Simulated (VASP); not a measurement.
# GaAs (P-6m2) in VASP: single point with PBEsol-based global hybrid with 25 % exact exchange

Aim: the single point of GaAs with PBEsol-based global hybrid with 25 % exact exchange.

Everything below comes from runs of VASP 6.6.1. Logs are shortened: lines on timing, memory, paths and dates and some standing lists are left out, and cuts for length are marked.

### Step 1. The cell of the first run

Symmetry: P-6m2, No. 187, hexagonal system. Conventional cell: a = 3.606 Å, b = 3.606 Å, c = 3.573 Å, α = 90.00°, β = 90.00°, γ = 120.00°. Ga (site symmetry -6m2) has 6 As at 2.74 Å and 8 Ga at 3.57 to 3.61 Å within 3.7 Å. As (site symmetry -6m2) has 6 Ga at 2.74 Å and 8 As at 3.57 to 3.61 Å within 3.7 Å.

### Step 2. Single point, PBEsol-based global hybrid with 25 % exact exchange

File POSCAR:

```
GaAs
1.0
    3.6064012100      0.0000000000      0.0000000000
   -1.8032006000      3.1232350600      0.0000000000
    0.0000000000      0.0000000000      3.5731941600
Ga As
1 1
Direct
    0.3333333300      0.6666666700      0.5000000000
    0.0000000000      0.0000000000      0.0000000000
```

File INCAR.step1:

```
ALGO     = Normal         # electronic algorithm
EDIFF    = 1E-5           # SCF threshold, eV
ENCUT    = 400            # plane-wave cutoff, eV
GGA      = PE             # functional
GGA_COMPAT= F            
ISIF     = 2              # what is computed and relaxed
ISMEAR   = -1             # smearing method
LASPH    = T              # aspherical terms in the spheres
LCHARG   = F              # write CHGCAR
LREAL    = F              # projectors in reciprocal space
LWAVE    = T              # write WAVECAR
NBANDS   = 21             # bands
NELM     = 120            # most SCF steps
PREC     = Accurate       # precision mode
SIGMA    = 0.05           # smearing width, eV
```

File INCAR.step2:

```
AEXX     = 0.25           # exact-exchange fraction
ALGO     = Normal         # electronic algorithm
EDIFF    = 1E-6           # SCF threshold, eV
ENCUT    = 400            # plane-wave cutoff, eV
GGA      = PS             # functional
GGA_COMPAT= F            
ISIF     = 2              # what is computed and relaxed
ISMEAR   = -1             # smearing method
ISTART   = 1            
LASPH    = T              # aspherical terms in the spheres
LCHARG   = F              # write CHGCAR
LHFCALC  = T              # exact exchange
LREAL    = F              # projectors in reciprocal space
LWAVE    = F              # write WAVECAR
NBANDS   = 21             # bands
NELM     = 120            # most SCF steps
PREC     = Accurate       # precision mode
PRECFOCK = Normal       
SIGMA    = 0.05           # smearing width, eV
```

File KPOINTS:

```
k-points
0
Gamma
  5 5 4
```

Potentials or basis: VASP PAW PBE potentials, release 64 (Ga_d, As_d).

On the command line:

```sh
> cat potpaw_PBE.64/Ga_d/POTCAR potpaw_PBE.64/As_d/POTCAR > POTCAR
> cp INCAR.step1 INCAR
> mpirun -np 1 vasp_std > vasp.out
> cp INCAR.step2 INCAR
> mpirun -np 1 vasp_std > vasp.out
```

OUTCAR:

```text
AEXX = 0.25
   EDIFF = 1E-6
   ENCUT = 400
   GGA = PS
   ISIF = 2
   ISMEAR = -1
   ISTART = 1
   LASPH = T
   LHFCALC = T
   LREAL = F
   NELM = 120
   PREC = Accurate
   PRECFOCK = Normal

 ion  position               nearest neighbor table
   1  0.333  0.667  0.500-   2 2.74   2 2.74   2 2.74   2 2.74   2 2.74   2 2.74
   2  0.000  0.000  0.000-   1 2.74   1 2.74   1 2.74   1 2.74   1 2.74   1 2.74

  LATTYP: Found a hexagonal cell.
 ALAT       =     3.6064012100
 C/A-ratio  =     0.9907921920

  Lattice vectors:

 A1 = (   3.6064012100,   0.0000000000,   0.0000000000)
 A2 = (  -1.8032006000,   3.1232350600,   0.0000000000)
 A3 = (   0.0000000000,   0.0000000000,   3.5731941600)

Analysis of symmetry for initial positions (statically):
=====================================================================
 Subroutine PRICEL returns:
 Original cell was already a primitive cell.

 Routine SETGRP: Setting up the symmetry group for a
 hexagonal supercell.

 Subroutine GETGRP returns: Found 12 space group operations
 (whereof 12 operations were pure point group operations)
 out of a pool of 24 trial point group operations.

The static configuration has the point symmetry D_3h.

Analysis of symmetry for dynamics (positions and initial velocities):
=====================================================================
 Subroutine PRICEL returns:
 Original cell was already a primitive cell.

 Routine SETGRP: Setting up the symmetry group for a
 hexagonal supercell.

 Subroutine GETGRP returns: Found 12 space group operations
 (whereof 12 operations were pure point group operations)
 out of a pool of 24 trial point group operations.

The dynamic configuration has the point symmetry D_3h.

 Subroutine INISYM returns: Found 12 space group operations
 (whereof 12 operations are pure point group operations),
 and found     1 'primitive' translations

----------------------------------------------------------------------------------------

                                     Primitive cell

  volume of cell :      40.2472

  direct lattice vectors                    reciprocal lattice vectors
     3.606401210  0.000000000  0.000000000     0.277284734  0.160090416  0.000000000
    -1.803200600  3.123235060  0.000000000     0.000000000  0.320180832  0.000000000
     0.000000000  0.000000000  3.573194160     0.000000000  0.000000000  0.279861646

  length of vectors
     3.606401210  3.606401204  3.573194160     0.320180831  0.320180832  0.279861646

  position of ions in fractional coordinates (direct lattice)
     0.333333330  0.666666670  0.500000000
     0.000000000  0.000000000  0.000000000

  ion indices of the primitive-cell ions
   primitive index   ion index
                 1           1
                 2           2

----------------------------------------------------------------------------------------

 KPOINTS: k-points

Automatic generation of k-mesh.
 Grid dimensions read from file:
 generate k-points for:    5    5    4

 Generating k-lattice:

  Cartesian coordinates                     Fractional coordinates (reciprocal lattice)
     0.055456947  0.032018083  0.000000000     0.200000000  0.000000000  0.000000000
     0.000000000  0.064036166  0.000000000     0.000000000  0.200000000  0.000000000
     0.000000000  0.000000000  0.069965412     0.000000000  0.000000000  0.250000000

  Length of vectors
     0.064036166  0.064036166  0.069965412

  Shift w.r.t. Gamma in fractional coordinates (k-lattice)
     0.000000000  0.000000000  0.000000000

 Subroutine IBZKPT returns following result:
 ===========================================

 Found     15 irreducible k-points:

 Following reciprocal coordinates:
            Coordinates               Weight
  0.000000  0.000000  0.000000      1.000000
  0.200000 -0.000000  0.000000      6.000000
  0.400000 -0.000000  0.000000      6.000000
  0.200000  0.200000  0.000000      6.000000
  0.400000  0.200000  0.000000      6.000000
  0.000000  0.000000  0.250000      2.000000
  0.200000 -0.000000  0.250000     12.000000
  0.400000 -0.000000  0.250000     12.000000
  0.200000  0.200000  0.250000     12.000000
  0.400000  0.200000  0.250000     12.000000
  0.000000  0.000000  0.500000      1.000000
  0.200000 -0.000000  0.500000      6.000000
  0.400000 -0.000000  0.500000      6.000000
  0.200000  0.200000  0.500000      6.000000
  0.400000  0.200000  0.500000      6.000000
   k-points           NKPTS =     15   k-points in BZ     NKDIM =    100   number of bands    NBANDS=     21
   number of dos      NEDOS =    301   number of ions     NIONS =      2
   total plane-waves  NPLWV =  13824
   dimension x,y,z NGX =    24 NGY =   24 NGZ =   24
   dimension x,y,z NGXF=    48 NGYF=   48 NGZF=   48
   ions per type =               1   1
   NGX,Y,Z   is equivalent  to a cutoff of  11.06, 11.06, 11.17 a.u.
   NGXF,Y,Z  is equivalent  to a cutoff of  22.13, 22.13, 22.33 a.u.
 SYSTEM =  unknown system
   PREC   = accura    normal or accurate (medium, high low for compatibility)
   ISTART =      1    job   : 0-new  1-cont  2-samecut
   ICHARG =      0    charge: 1-file 2-atom 10-const
   ISPIN  =      1    spin polarized calculation?
   LNONCOLLINEAR =      F non collinear calculations
   LSORBIT =      F    spin-orbit coupling
   LASPH  =      T    aspherical Exc in radial PAW
   ENCUT  =  400.0 eV  29.40 Ry    5.42 a.u.   5.88  5.88  5.83*2*pi/ulx,y,z
   NELM   =    120;   NELMIN=  2; NELMDL=  0     # of ELM steps
   EDIFF  = 0.1E-05   stopping-criterion for ELM
   LREAL  =      F    real-space projection
   EDIFFG = 0.1E-04   stopping-criterion for IOM
   NSW    =      0    number of steps for IOM
   IBRION =     -1    ionic relax: 0-MD 1-quasi-New 2-CG
   NFREE  =      0    steps in history (QN), initial steepest desc. (CG)
   ISIF   =      2    stress and relaxation
   ISYM   =      3    0-nonsym 1-usesym 2-fastsym
   POTIM  = 0.5000    time-step for ionic-motion
   TEBEG  =    0.0;   TEEND  =   0.0 temperature during run
   PSTRESS=    0.0 pullay stress
   NELECT =      28.0000    total number of electrons
   NUPDOWN=      -1.0000    fix difference up-down
   EMIN   =  10.00;   EMAX   =-10.00  energy-range for DOS
   EFERMI =   0.00;   METHOD = LEGACY
   ISMEAR =    -1;   SIGMA  =   0.05  broadening in eV -4-tet -1-fermi 0-gaus
   EFERMI_NEDOS =   21; number of points for ismear=-14 and -15
   IALGO  =     38    algorithm
   IMIX   =      1    mixing-type and parameters
     AMIX     =   0.40;   BMIX     =  1.00
     AMIX_MAG =   1.60;   BMIX_MAG =  1.00
  volume/ion in A,a.u.               =      20.12       135.80
  Fermi-wavevector in a.u.,A,eV,Ry     =   1.450605  2.741245 28.630112  2.104254
  Thomas-Fermi vector in A             =   2.568198
   LORBIT       =      0    0 simple, 1 ext, 2 COOP (PROOUT), +10 PAW based schemes
   GGA     = PS    functional components
   LHFCALC =     T    Hartree Fock is set to
   PRECFOCK=normal    Normal, Fast or Accurate (Low or Medium for compatibility)
   ENCUT4O =  -1.0   cutoff for four orbital integrals eV
   NKREDX  =     1    reduce k-point grid by
   NKREDY  =     1    reduce k-point grid by
   NKREDZ  =     1    reduce k-point grid by
   AEXX    =    0.2500 exact exchange contribution
   HFSCREEN=    0.0000 screening length (either q_TF or 0.3 A-1)
   HFSCREENC=   0.0000 screening length for correlation (either q_TF or 0.3 A-1)
   ENCUTFOCK=  -1.0 apply spherical cutoff to Coloumb kernel
   IVDW    =     0    specifies the selected vdW correction
   LEPSILON=     F    determine dielectric tensor
   LRPA    =     F    only Hartree local field effects (RPA)
 non-spin polarized calculation
  energy-cutoff  :      400.00
  volume of cell :       40.25
 maximum number of plane-waves:       744
 NGX is ok and might be reduce to    24

 number of electron      28.0000013 magnetization

 Free energy of the ion-electron system (eV)
  ---------------------------------------------------
  ext. energy  EPLUGINS =         0.00000000
  ---------------------------------------------------
  free energy    TOTEN  =       -10.00849448 eV

  energy without entropy =      -10.00575929  energy(sigma->0) =      -10.00712689

 E-fermi :   4.2942     XC(G=0):  -8.6698

 val. band max:        3.7992502265   @ k =   0.2000  -0.0000   0.2500
 cond. band min:       4.3748509734   @ k =   0.4000  -0.0000   0.0000
 fundamental gap:      0.5756007469
 Fermi energy:         4.2942376810

 k-point     1 :       0.0000    0.0000    0.0000
  band No.  band energies     occupation
      1     -35.7416      2.00000
      2     -35.7304      2.00000
      3     -35.7304      2.00000
      4     -35.6974      2.00000
      5     -35.6974      2.00000
      6     -14.0883      2.00000
[... 13 lines left out ...]
     20      15.9788      0.00000
     21      19.2413      0.00000

 k-point     2 :       0.2000   -0.0000    0.0000
  band No.  band energies     occupation
      1     -35.7409      2.00000
      2     -35.7310      2.00000
      3     -35.7306      2.00000
      4     -35.6972      2.00000
      5     -35.6957      2.00000
      6     -14.0992      2.00000
[... 13 lines left out ...]
     20      15.6375      0.00000
     21      18.3302      0.00000

 k-point     3 :       0.4000   -0.0000    0.0000
  band No.  band energies     occupation
      1     -35.7398      2.00000
      2     -35.7323      2.00000
      3     -35.7309      2.00000
      4     -35.6972      2.00000
      5     -35.6934      2.00000
      6     -14.1181      2.00000
[... 13 lines left out ...]
     20      18.1495      0.00000
     21      18.1742      0.00000

 k-point     4 :       0.2000    0.2000    0.0000
  band No.  band energies     occupation
      1     -35.7400      2.00000
      2     -35.7318      2.00000
      3     -35.7310      2.00000
      4     -35.6968      2.00000
      5     -35.6943      2.00000
      6     -14.1041      2.00000
[... 13 lines left out ...]
     20      14.8971      0.00000
     21      15.9516      0.00000

 k-point     5 :       0.4000    0.2000    0.0000
  band No.  band energies     occupation
      1     -35.7394      2.00000
      2     -35.7323      2.00000
      3     -35.7313      2.00000
      4     -35.6961      2.00000
      5     -35.6936      2.00000
      6     -14.1051      2.00000
[... 13 lines left out ...]
     20      14.7662      0.00000
     21      16.9972      0.00000
[... 166 lines left out ...]
     20      16.2809      0.00000
     21      16.5108      0.00000

 k-point    13 :       0.4000   -0.0000    0.5000
  band No.  band energies     occupation
      1     -35.7347      2.00000
      2     -35.7340      2.00000
      3     -35.7326      2.00000
      4     -35.6971      2.00000
      5     -35.6932      2.00000
      6     -14.1358      2.00000
[... 13 lines left out ...]
     20      19.6946      0.00000
     21      20.6167      0.00000

 k-point    14 :       0.2000    0.2000    0.5000
  band No.  band energies     occupation
      1     -35.7348      2.00000
      2     -35.7335      2.00000
      3     -35.7327      2.00000
      4     -35.6966      2.00000
      5     -35.6941      2.00000
      6     -14.1205      2.00000
[... 13 lines left out ...]
     20      16.4258      0.00000
     21      20.5814      0.00000

 k-point    15 :       0.4000    0.2000    0.5000
  band No.  band energies     occupation
      1     -35.7343      2.00000
      2     -35.7339      2.00000
      3     -35.7330      2.00000
      4     -35.6960      2.00000
      5     -35.6935      2.00000
      6     -14.1373      2.00000
[... 13 lines left out ...]
     20      19.2395      0.00000
     21      20.7259      0.00000

------------------------ aborting loop because EDIFF is reached ----------------------------------------

  FORCE on cell =-STRESS in cart. coord.  units (eV):
  Direction    XX          YY          ZZ          XY          YZ          ZX
  --------------------------------------------------------------------------------------
  -------------------------------------------------------------------------------------
  Total       -0.3647636     -0.3647636     -3.2752912     -0.0000000      0.0000000      0.0000000
  in kB      -14.5206718    -14.5206718   -130.3842617     -0.0000000      0.0000000      0.0000000
  external PRESSURE =     -53.1418684 kB  Pullay stress =       0.0000000 kB

 VOLUME and BASIS-vectors are now :
 -----------------------------------------------------------------------------
  energy-cutoff  :      400.00
  volume of cell :       40.25
      direct lattice vectors                 reciprocal lattice vectors
     3.606401210  0.000000000  0.000000000     0.277284734  0.160090416  0.000000000
    -1.803200600  3.123235060  0.000000000     0.000000000  0.320180832  0.000000000
     0.000000000  0.000000000  3.573194160     0.000000000  0.000000000  0.279861646

 POSITION                                       TOTAL-FORCE (eV/Angst)
 -----------------------------------------------------------------------------------
     -0.00000      2.08216      1.78660         0.000000      0.000000      0.000000
      0.00000      0.00000      0.00000        -0.000000      0.000000      0.000000
 -----------------------------------------------------------------------------------
    total drift:                                0.000004     -0.000000     -0.000002

  FREE ENERGIE OF THE ION-ELECTRON SYSTEM (eV)
  ---------------------------------------------------
  free  energy   TOTEN  =       -10.0084944849 eV

  energy  without entropy=      -10.0057592891  energy(sigma->0) =      -10.00712689
```

Wall time 30 min (1 thread of AMD EPYC 7R43 (Zen 3), shared host); peak memory 0.12 GiB.

Results:

```yaml
Free_energy: -10.0085 eV
Pressure: -5.3 GPa
Band_gap_on_the_k_mesh: zero (bands 14 and 15 overlap by 4.26 eV)
```

Stress tensor (GPa, compression positive):
```
 -1.45   0.00   0.00
  0.00  -1.45   0.00
  0.00   0.00 -13.04
```

Caveat: the k points lie up to 0.44 Å⁻¹ apart, too coarse for converged energies and pressures of a metal; the PAW data sets were made with another functional, which shifts forces and pressure a little.

The gap in the log of VASP goes by the Fermi energy; the results here count the filled bands.